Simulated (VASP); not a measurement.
# Cr (Fm-3m) in VASP: single point with PBE

Aim: the single point of Cr with PBE.

All numbers are computed with VASP 6.6.1; they aren't measurements. Logs are shortened: lines on timing, memory, paths and dates and some standing lists are left out, and cuts for length are marked.

## Step 1: The cell of the first run

It takes space group Fm-3m (No. 225, cubic). Conventional cell: a = 3.622 Å, b = 3.622 Å, c = 3.622 Å, α = 90.00°, β = 90.00°, γ = 90.00°. Within 3.4 Å of Cr (site symmetry m-3m) lie 12 Cr at 2.56 Å.

This isn't the form of Cr at room conditions, which is bcc.

## Step 2: Single point, PBE, non-collinear spin, typed start, spin-orbit coupling

POSCAR

```
Cr
1.0
    0.0000000000      1.8107819888      1.8107819888
    1.8107819888      0.0000000000      1.8107819888
    1.8107819888      1.8107819888      0.0000000000
Cr
1
Direct
    0.0000000000      0.0000000000      0.0000000000
```

INCAR.step1

```
SYSTEM = Cr
PREC     = Accurate       ! precision mode
ENCUT    = 520            ! plane-wave cutoff, eV
EDIFF    = 1E-6           ! SCF threshold, eV
ISMEAR   = 0              ! smearing method
SIGMA    = 0.05           ! smearing width, eV
LREAL    = .False.        ! projectors in reciprocal space
LASPH    = .True.         ! aspherical terms in the spheres
NELM     = 150            ! most SCF steps
ALGO     = Normal         ! electronic algorithm
ISIF     = 2              ! what is computed and relaxed
LWAVE    = .False.        ! write WAVECAR
LCHARG   = .True.         ! write CHGCAR
LNONCOLLINEAR= .True.         ! non-collinear magnetism
MAGMOM   = 0 0 0.05       ! initial moments
LSORBIT  = .True.         ! spin-orbit coupling
GGA_COMPAT= .False.      
LORBMOM  = .True.       
LMAXMIX  = 4              ! l up to which the mixer works
GGA      = PE             ! functional
NBANDS   = 23             ! bands
```

KPOINTS.step1

```
regular mesh
0
Gamma
  20 20 20
  0 0 0
```

INCAR.step2

```
SYSTEM = Cr
PREC     = Accurate       ! precision mode
ENCUT    = 520            ! plane-wave cutoff, eV
EDIFF    = 1E-6           ! SCF threshold, eV
ISMEAR   = -5             ! smearing method
SIGMA    = 0.05           ! smearing width, eV
LREAL    = .False.        ! projectors in reciprocal space
LASPH    = .True.         ! aspherical terms in the spheres
NELM     = 150            ! most SCF steps
ALGO     = Normal         ! electronic algorithm
ISIF     = 2              ! what is computed and relaxed
LWAVE    = .False.        ! write WAVECAR
LCHARG   = .False.        ! write CHGCAR
LNONCOLLINEAR= .True.         ! non-collinear magnetism
MAGMOM   = 0 0 0.05       ! initial moments
LORBIT   = 10             ! projections on sites
LSORBIT  = .True.         ! spin-orbit coupling
GGA_COMPAT= .False.      
LORBMOM  = .True.       
LMAXMIX  = 4              ! l up to which the mixer works
GGA      = PE             ! functional
NEDOS    = 1001           ! points of the DOS
ICHARG   = 11             ! starting density
```

KPOINTS.step2

```
regular mesh
0
Gamma
  30 30 30
  0 0 0
```

Potentials or basis: VASP PAW PBE potentials, release 64 (Cr_pv).

On the command line:

```bash
cat potpaw_PBE.64/Cr_pv/POTCAR > POTCAR
cp INCAR.step1 INCAR
cp KPOINTS.step1 KPOINTS
mpirun -np 1 vasp_ncl > vasp.out
cp INCAR.step2 INCAR
cp KPOINTS.step2 KPOINTS
mpirun -np 1 vasp_ncl > vasp.out
```

OUTCAR:

```text
SYSTEM = Cr
   PREC = Accurate
   ENCUT = 520
   EDIFF = 1E-6
   ISMEAR = -5
   LREAL = .False.
   LASPH = .True.
   NELM = 150
   ISIF = 2
   LNONCOLLINEAR = .True.
   LORBIT = 10
   LSORBIT = .True.
   GGA = PE
   ICHARG = 11

 ion  position               nearest neighbor table
   1  0.000  0.000  0.000-

  LATTYP: Found a face centered cubic cell.
 ALAT       =     3.6215639776

  Lattice vectors:

 A1 = (   0.0000000000,   1.8107819888,   1.8107819888)
 A2 = (   1.8107819888,   0.0000000000,   1.8107819888)
 A3 = (   1.8107819888,   1.8107819888,   0.0000000000)

Analysis of symmetry for initial positions (statically):
=====================================================================
 Subroutine PRICEL returns:
 Original cell was already a primitive cell.

 Routine SETGRP: Setting up the symmetry group for a
 face centered cubic supercell.

 Subroutine GETGRP returns: Found 48 space group operations
 (whereof 48 operations were pure point group operations)
 out of a pool of 48 trial point group operations.

The static configuration has the point symmetry O_h .

Analysis of symmetry for dynamics (positions and initial velocities):
=====================================================================
 Subroutine PRICEL returns:
 Original cell was already a primitive cell.

 Routine SETGRP: Setting up the symmetry group for a
 face centered cubic supercell.

 Subroutine GETGRP returns: Found 48 space group operations
 (whereof 48 operations were pure point group operations)
 out of a pool of 48 trial point group operations.

The dynamic configuration has the point symmetry O_h .

Analysis of structural, dynamic, and magnetic symmetry:
=====================================================================
 Subroutine PRICEL returns:
 Original cell was already a primitive cell.

 Routine SETGRP: Setting up the symmetry group for a
 face centered cubic supercell.

 Subroutine GETGRP returns: Found  8 space group operations
 (whereof  8 operations were pure point group operations)
 out of a pool of 48 trial point group operations.

The overall configuration has the point symmetry C_4h.

 Subroutine INISYM returns: Found  8 space group operations
 (whereof  8 operations are pure point group operations),
 and found     1 'primitive' translations

----------------------------------------------------------------------------------------

                                     Primitive cell

  volume of cell :      11.8749

  direct lattice vectors                    reciprocal lattice vectors
     0.000000000  1.810781989  1.810781989    -0.276123798  0.276123798  0.276123798
     1.810781989  0.000000000  1.810781989     0.276123798 -0.276123798  0.276123798
     1.810781989  1.810781989  0.000000000     0.276123798  0.276123798 -0.276123798

  length of vectors
     2.560832447  2.560832447  2.560832447     0.478260447  0.478260447  0.478260447

  position of ions in fractional coordinates (direct lattice)
     0.000000000  0.000000000  0.000000000

  ion indices of the primitive-cell ions
   primitive index   ion index
                 1           1

----------------------------------------------------------------------------------------

 KPOINTS: regular mesh

Automatic generation of k-mesh.
 Grid dimensions read from file:
 generate k-points for:   30   30   30

 Generating k-lattice:

  Cartesian coordinates                     Fractional coordinates (reciprocal lattice)
    -0.009204127  0.009204127  0.009204127     0.033333333  0.000000000  0.000000000
     0.009204127 -0.009204127  0.009204127     0.000000000  0.033333333  0.000000000
     0.009204127  0.009204127 -0.009204127     0.000000000  0.000000000  0.033333333

  Length of vectors
     0.015942015  0.015942015  0.015942015

  Shift w.r.t. Gamma in fractional coordinates (k-lattice)
     0.000000000  0.000000000  0.000000000

 TETIRR: Found  20659 inequivalent tetrahedra from   162000

 Subroutine IBZKPT returns following result:
 ===========================================
[... 44 lines left out ...]
   LSORBIT =      T    spin-orbit coupling
   LASPH  =      T    aspherical Exc in radial PAW
   ENCUT  =  520.0 eV  38.22 Ry    6.18 a.u.   4.76  4.76  4.76*2*pi/ulx,y,z
   NELM   =    150;   NELMIN=  2; NELMDL=  0     # of ELM steps
   EDIFF  = 0.1E-05   stopping-criterion for ELM
   LREAL  =      F    real-space projection
   EDIFFG = 0.1E-04   stopping-criterion for IOM
   NSW    =      0    number of steps for IOM
   IBRION =     -1    ionic relax: 0-MD 1-quasi-New 2-CG
   NFREE  =      0    steps in history (QN), initial steepest desc. (CG)
   ISIF   =      2    stress and relaxation
   ISYM   =      2    0-nonsym 1-usesym 2-fastsym
   POTIM  = 0.5000    time-step for ionic-motion
   TEBEG  =    0.0;   TEEND  =   0.0 temperature during run
   PSTRESS=    0.0 pullay stress
   NELECT =      12.0000    total number of electrons
   NUPDOWN=      -1.0000    fix difference up-down
   EMIN   =  10.00;   EMAX   =-10.00  energy-range for DOS
   EFERMI =   0.00;   METHOD = LEGACY
   ISMEAR =    -5;   SIGMA  =   0.05  broadening in eV -4-tet -1-fermi 0-gaus
   EFERMI_NEDOS =   21; number of points for ismear=-14 and -15
   IALGO  =     38    algorithm
   IMIX   =      4    mixing-type and parameters
     AMIX     =   0.40;   BMIX     =  1.00
     AMIX_MAG =   1.60;   BMIX_MAG =  1.00
  volume/ion in A,a.u.               =      11.87        80.14
  Fermi-wavevector in a.u.,A,eV,Ry     =   1.642829  3.104497 36.720598  2.698888
  Thomas-Fermi vector in A             =   2.733066
   LORBIT       =     10    0 simple, 1 ext, 2 COOP (PROOUT), +10 PAW based schemes
   GGA     = PE    functional components
   LHFCALC =     F    Hartree Fock is set to
   AEXX    =    0.0000 exact exchange contribution
   IVDW    =     0    specifies the selected vdW correction
   LEPSILON=     F    determine dielectric tensor
   LRPA    =     F    only Hartree local field effects (RPA)
 Fermi weights with tetrahedron method with Bloechl corrections
  energy-cutoff  :      520.00
  volume of cell :       11.87
 maximum number of plane-waves:       664

 number of electron      12.0000010 magnetization       0.0000000      0.0000000      0.0001657

 Free energy of the ion-electron system (eV)
  ---------------------------------------------------
  ext. energy  EPLUGINS =         0.00000000
  ---------------------------------------------------
  free energy    TOTEN  =        -9.13488771 eV

  energy without entropy =       -9.13488771  energy(sigma->0) =       -9.13488771

 E-fermi :  10.3317     XC(G=0): -13.4983

 val. band max:       10.3439518591   @ k =  -0.1333   0.4333  -0.0667
 cond. band min:      10.3316419842   @ k =  -0.1000  -0.3333  -0.0667
 fundamental gap:     -0.0123098750
 Fermi energy:        10.3316591061

 k-point     1 :       0.0000    0.0000    0.0000
  band No.  band energies     occupation
      1     -32.7232      1.00000
      2     -32.7231      1.00000
      3     -31.6790      1.00000
      4     -31.6790      1.00000
      5     -31.6789      1.00000
      6     -31.6788      1.00000
[... 541 lines left out ...]
     19      17.8668      0.00000
     20      17.8671      0.00000

 [... further k-points ...]

------------------------ aborting loop because EDIFF is reached ----------------------------------------

  FORCE on cell =-STRESS in cart. coord.  units (eV):
  Direction    XX          YY          ZZ          XY          YZ          ZX
  --------------------------------------------------------------------------------------
  -------------------------------------------------------------------------------------
  Total       -0.1292095     -0.1292095     -0.1292095     -0.0000002      0.0000000     -0.0000000
  in kB      -17.4331719    -17.4331719    -17.4331754     -0.0000219      0.0000000     -0.0000000
  external PRESSURE =     -17.4331731 kB  Pullay stress =       0.0000000 kB

 VOLUME and BASIS-vectors are now :
 -----------------------------------------------------------------------------
  energy-cutoff  :      520.00
  volume of cell :       11.87
      direct lattice vectors                 reciprocal lattice vectors
     0.000000000  1.810781989  1.810781989    -0.276123798  0.276123798  0.276123798
     1.810781989  0.000000000  1.810781989     0.276123798 -0.276123798  0.276123798
     1.810781989  1.810781989  0.000000000     0.276123798  0.276123798 -0.276123798

 POSITION                                       TOTAL-FORCE (eV/Angst)
 -----------------------------------------------------------------------------------
      0.00000      0.00000      0.00000         0.000000      0.000000     -0.000000
 -----------------------------------------------------------------------------------
    total drift:                                0.000000      0.000000      0.000000

  FREE ENERGIE OF THE ION-ELECTRON SYSTEM (eV)
  ---------------------------------------------------
  free  energy   TOTEN  =        -9.1348877060 eV

  energy  without entropy=       -9.1348877060  energy(sigma->0) =       -9.13488771

 orbital moment (x)

 # of ion     p       d       tot
 ----------------------------------------
  1         0.000   0.000   0.000
 ----------------------------------------
            0.000   0.000   0.000

 orbital moment (y)

 # of ion     p       d       tot
 ----------------------------------------
  1         0.000  -0.000  -0.000
 ----------------------------------------
            0.000  -0.000  -0.000

 orbital moment (z)

 # of ion     p       d       tot
 ----------------------------------------
  1        -0.000   0.000   0.000
 ----------------------------------------
           -0.000   0.000   0.000

 Spin-Orbit-Coupling matrix elements

 Ion:    1  E_soc:     -0.0245255
 l=   1
     0.0000000    -0.0030585    -0.0030584
    -0.0030585     0.0000000    -0.0030585
    -0.0030584    -0.0030585     0.0000000
 l=   2
     0.0000000    -0.0002467     0.0000000    -0.0002467    -0.0007824
    -0.0002467     0.0000000    -0.0005868    -0.0002467    -0.0001956
     0.0000000    -0.0005868     0.0000000    -0.0005868     0.0000000
    -0.0002467    -0.0002467    -0.0005868     0.0000000    -0.0001956
    -0.0007824    -0.0001956     0.0000000    -0.0001956     0.0000000
 l=   3
     0.0000000     0.0000000     0.0000000     0.0000000     0.0000000     0.0000000     0.0000000
     0.0000000     0.0000000     0.0000000     0.0000000     0.0000000     0.0000000     0.0000000
     0.0000000     0.0000000     0.0000000     0.0000000     0.0000000     0.0000000     0.0000000
     0.0000000     0.0000000     0.0000000     0.0000000     0.0000000     0.0000000     0.0000000
     0.0000000     0.0000000     0.0000000     0.0000000     0.0000000     0.0000000     0.0000000
     0.0000000     0.0000000     0.0000000     0.0000000     0.0000000     0.0000000     0.0000000
     0.0000000     0.0000000     0.0000000     0.0000000     0.0000000     0.0000000     0.0000000

 total charge

# of ion       s       p       d       tot
------------------------------------------
    1        0.441   6.375   4.197  11.012

 magnetization (x)

# of ion       s       p       d       tot
------------------------------------------
    1        0.000   0.000   0.000   0.000

 magnetization (y)

# of ion       s       p       d       tot
------------------------------------------
    1        0.000   0.000   0.000   0.000

 magnetization (z)

# of ion       s       p       d       tot
------------------------------------------
    1        0.000   0.000   0.000   0.000
```

Wall time 42 min (1 thread of Intel Xeon 8259CL, shared host); peak memory 1.1 GiB.

Results:

| Quantity | Value |
| --- | --- |
| Net moment | 0.00 μB per cell |
| Valence electrons inside the program's atomic spheres | Cr 11.01 |

Moments on the atoms (μB; x, y, z):
```
Cr  0.00 0.00 0.00
```
